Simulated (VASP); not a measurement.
# Pd2W2Se (P-6m2) in VASP: single point with PBE

Aim: the single point of Pd2W2Se with PBE.

Everything below comes from runs of VASP 6.6.1. Logs are shortened: lines on timing, memory, paths and dates and some standing lists are left out, and cuts for length are marked.

**1. The cell of the first run**

The structure is hexagonal, space group P-6m2 (No. 187). The conventional cell has a = 4.333 Å, b = 4.333 Å, c = 5.448 Å, α = 90.00°, β = 90.00°, γ = 120.00°. Pd (site symmetry -6m2) has 3 Pd at 2.50 Å and 6 W at 2.80 Å within 3.3 Å. Within 3.3 Å of Pd (site symmetry -6m2) lie 3 Pd at 2.50 Å and 2 Se at 2.72 Å and 6 W at 2.80 Å. Within 3.3 Å of W (site symmetry 3m) lie 2 W at 2.52 to 2.93 Å and 6 Pd at 2.80 Å and 3 Se at 2.90 Å. Se (site symmetry -6m2) has 8 Pd at 2.72 to 3.70 Å and 6 W at 2.90 Å within 3.7 Å.

The cell was generated, and may not be a known phase.

**2. Single point, PBE**

INCAR

```
SYSTEM = Pd2W2Se
PREC     = Accurate       ! precision mode
ENCUT    = 500            ! plane-wave cutoff, eV
EDIFF    = 1E-6           ! SCF threshold, eV
ISMEAR   = 0              ! smearing method
SIGMA    = 0.2            ! smearing width, eV
LREAL    = .False.        ! projectors in reciprocal space
LASPH    = .True.         ! aspherical terms in the spheres
NELM     = 120            ! most SCF steps
ALGO     = Normal         ! electronic algorithm
ISIF     = 2              ! what is computed and relaxed
LWAVE    = .False.        ! write WAVECAR
LCHARG   = .False.        ! write CHGCAR
GGA      = PE             ! functional
NBANDS   = 35             ! bands
GGA_COMPAT= .False.
```

KPOINTS

```
regular mesh
0
Gamma
  5 5 2
  0 0 0
```

POSCAR

```
Pd2W2Se
1.0
    4.3332535903      0.0000000034      0.0000000000
   -2.1666267981      3.7527076886      0.0000000000
    0.0000000000      0.0000000000      5.4476806290
Pd W Se
2 2 1
Direct
    0.3333333333      0.6666666667      0.0000000000
    0.6666666667      0.3333333333      0.0000000000
    0.0000000000      0.0000000000      0.2312837781
    0.0000000000      0.0000000000      0.7687162219
    0.6666666667      0.3333333333      0.5000000000
```

Potentials or basis: VASP PAW PBE potentials, release 64 (Pd, W_sv, Se).

Launch:

```sh
cat potpaw_PBE.64/Pd/POTCAR potpaw_PBE.64/W_sv/POTCAR potpaw_PBE.64/Se/POTCAR > POTCAR
mpirun -np 1 vasp_std > vasp.out
```

OUTCAR:

```text
SYSTEM = Pd2W2Se
   PREC = Accurate
   ENCUT = 500
   EDIFF = 1E-6
   ISMEAR = 0
   LREAL = .False.
   LASPH = .True.
   NELM = 120
   ISIF = 2
   GGA = PE

 ion  position               nearest neighbor table
   1  0.333  0.667  0.000-   2 2.50   2 2.50   2 2.50   4 2.80   3 2.80   4 2.80   3 2.80   4 2.80
                             3 2.80
   2  0.667  0.333  0.000-   1 2.50   1 2.50   1 2.50   5 2.72   5 2.72   4 2.80   3 2.80   3 2.80
                             4 2.80   3 2.80   4 2.80
   3  0.000  0.000  0.231-   4 2.52   2 2.80   1 2.80   2 2.80   1 2.80   2 2.80   1 2.80   5 2.90
                             5 2.90   5 2.90   4 2.93
   4  0.000  0.000  0.769-   3 2.52   2 2.80   1 2.80   2 2.80   1 2.80   2 2.80   1 2.80   5 2.90
                             5 2.90   5 2.90   3 2.93
   5  0.667  0.333  0.500-   2 2.72   2 2.72   4 2.90   3 2.90   3 2.90   4 2.90   3 2.90   4 2.90

  LATTYP: Found a hexagonal cell.
 ALAT       =     4.3332535903
 C/A-ratio  =     1.2571802032

  Lattice vectors:

 A1 = (   4.3332535903,   0.0000000034,   0.0000000000)
 A2 = (  -2.1666267981,   3.7527076886,   0.0000000000)
 A3 = (   0.0000000000,   0.0000000000,   5.4476806290)

Analysis of symmetry for initial positions (statically):
=====================================================================
 Subroutine PRICEL returns:
 Original cell was already a primitive cell.

 Routine SETGRP: Setting up the symmetry group for a
 hexagonal supercell.

 Subroutine GETGRP returns: Found 12 space group operations
 (whereof 12 operations were pure point group operations)
 out of a pool of 24 trial point group operations.

The static configuration has the point symmetry D_3h.

Analysis of symmetry for dynamics (positions and initial velocities):
=====================================================================
 Subroutine PRICEL returns:
 Original cell was already a primitive cell.

 Routine SETGRP: Setting up the symmetry group for a
 hexagonal supercell.

 Subroutine GETGRP returns: Found 12 space group operations
 (whereof 12 operations were pure point group operations)
 out of a pool of 24 trial point group operations.

The dynamic configuration has the point symmetry D_3h.

 Subroutine INISYM returns: Found 12 space group operations
 (whereof 12 operations are pure point group operations),
 and found     1 'primitive' translations

[... 86 lines left out ...]
   LREAL  =      F    real-space projection
   EDIFFG = 0.1E-04   stopping-criterion for IOM
   NSW    =      0    number of steps for IOM
   IBRION =     -1    ionic relax: 0-MD 1-quasi-New 2-CG
   NFREE  =      0    steps in history (QN), initial steepest desc. (CG)
   ISIF   =      2    stress and relaxation
   ISYM   =      2    0-nonsym 1-usesym 2-fastsym
   POTIM  = 0.5000    time-step for ionic-motion
   TEBEG  =    0.0;   TEEND  =   0.0 temperature during run
   PSTRESS=    0.0 pullay stress
   NELECT =      54.0000    total number of electrons
   NUPDOWN=      -1.0000    fix difference up-down
   EMIN   =  10.00;   EMAX   =-10.00  energy-range for DOS
   EFERMI =   0.00;   METHOD = LEGACY
   ISMEAR =     0;   SIGMA  =   0.20  broadening in eV -4-tet -1-fermi 0-gaus
   EFERMI_NEDOS =   21; number of points for ismear=-14 and -15
   IALGO  =     38    algorithm
   IMIX   =      4    mixing-type and parameters
     AMIX     =   0.40;   BMIX     =  1.00
     AMIX_MAG =   1.60;   BMIX_MAG =  1.00
  volume/ion in A,a.u.               =      17.72       119.56
  Fermi-wavevector in a.u.,A,eV,Ry     =   1.388085  2.623099 26.215416  1.926779
  Thomas-Fermi vector in A             =   2.512244
   LORBIT       =      0    0 simple, 1 ext, 2 COOP (PROOUT), +10 PAW based schemes
   GGA     = PE    functional components
   LHFCALC =     F    Hartree Fock is set to
   AEXX    =    0.0000 exact exchange contribution
   IVDW    =     0    specifies the selected vdW correction
   LEPSILON=     F    determine dielectric tensor
   LRPA    =     F    only Hartree local field effects (RPA)
 non-spin polarized calculation
 Gauss-broadening in eV      SIGMA  =   0.20
  energy-cutoff  :      500.00
  volume of cell :       88.59
 maximum number of plane-waves:      2260
 NGX is ok and might be reduce to    32

 number of electron      54.0000004 magnetization

 Free energy of the ion-electron system (eV)
  ---------------------------------------------------
  ext. energy  EPLUGINS =         0.00000000
  ---------------------------------------------------
  free energy    TOTEN  =       -37.50659718 eV

  energy without entropy =      -37.42993927  energy(sigma->0) =      -37.46826822

 E-fermi :   9.0510     XC(G=0): -12.1345

 val. band max:        8.9869416454   @ k =   0.2000   0.2000   0.5000
 cond. band min:       9.1791551211   @ k =   0.0000   0.0000   0.5000
 fundamental gap:      0.1922134758
 Fermi energy:         9.0510268459

 k-point     1 :       0.0000    0.0000    0.0000
  band No.  band energies     occupation
      1     -65.5086      2.00000
      2     -65.4198      2.00000
      3     -30.0426      2.00000
      4     -29.7977      2.00000
      5     -29.7977      2.00000
      6     -29.6688      2.00000
[... 369 lines left out ...]
     34      11.5901      0.00000
     35      12.9011      0.00000

------------------------ aborting loop because EDIFF is reached ----------------------------------------

  FORCE on cell =-STRESS in cart. coord.  units (eV):
  Direction    XX          YY          ZZ          XY          YZ          ZX
  --------------------------------------------------------------------------------------
  -------------------------------------------------------------------------------------
  Total        0.0314280      0.0314280      0.1001352     -0.0000000      0.0000000     -0.0000000
  in kB        0.5684032      0.5684032      1.8110346     -0.0000000      0.0000000     -0.0000000
  external PRESSURE =       0.9826137 kB  Pullay stress =       0.0000000 kB

 VOLUME and BASIS-vectors are now :
 -----------------------------------------------------------------------------
  energy-cutoff  :      500.00
  volume of cell :       88.59
      direct lattice vectors                 reciprocal lattice vectors
     4.333253590  0.000000003  0.000000000     0.230773477  0.133237130  0.000000000
    -2.166626798  3.752707689  0.000000000    -0.000000000  0.266474259  0.000000000
     0.000000000  0.000000000  5.447680629     0.000000000  0.000000000  0.183564359

 POSITION                                       TOTAL-FORCE (eV/Angst)
 -----------------------------------------------------------------------------------
     -0.00000      2.50181      0.00000        -0.000000      0.000000      0.000000
      2.16663      1.25090      0.00000         0.000000     -0.000000      0.000000
      0.00000      0.00000      1.25996        -0.000000      0.000000     -0.002104
      0.00000      0.00000      4.18772        -0.000000     -0.000000      0.002104
      2.16663      1.25090      2.72384        -0.000000      0.000000      0.000000
 -----------------------------------------------------------------------------------
    total drift:                               -0.000000      0.000000     -0.000000

  FREE ENERGIE OF THE ION-ELECTRON SYSTEM (eV)
  ---------------------------------------------------
  free  energy   TOTEN  =       -37.5065971760 eV

  energy  without entropy=      -37.4299392686  energy(sigma->0) =      -37.46826822
```

Run time: 28 s. Hardware: 1 thread of Intel Xeon (Emerald Rapids), shared host; peak memory 0.2 GiB.

What came out:

```
Free energy            : -37.5066 eV
Pressure               : 0.1 GPa
Band gap on the k mesh : zero (bands 27 and 28 overlap by 1.30 eV)
```

Forces on the atoms (eV/Å):
```
Pd   0.000  0.000  0.000
Pd   0.000  0.000  0.000
W    0.000  0.000 -0.002
W    0.000  0.000  0.002
Se   0.000  0.000  0.000
```

Caveat: the k points lie up to 0.58 Å⁻¹ apart, too coarse for converged energies and pressures of a metal; spin-orbit coupling is left out, which moves the levels of the heavy elements.

The gap in the log of VASP goes by the Fermi energy; the results here count the filled bands.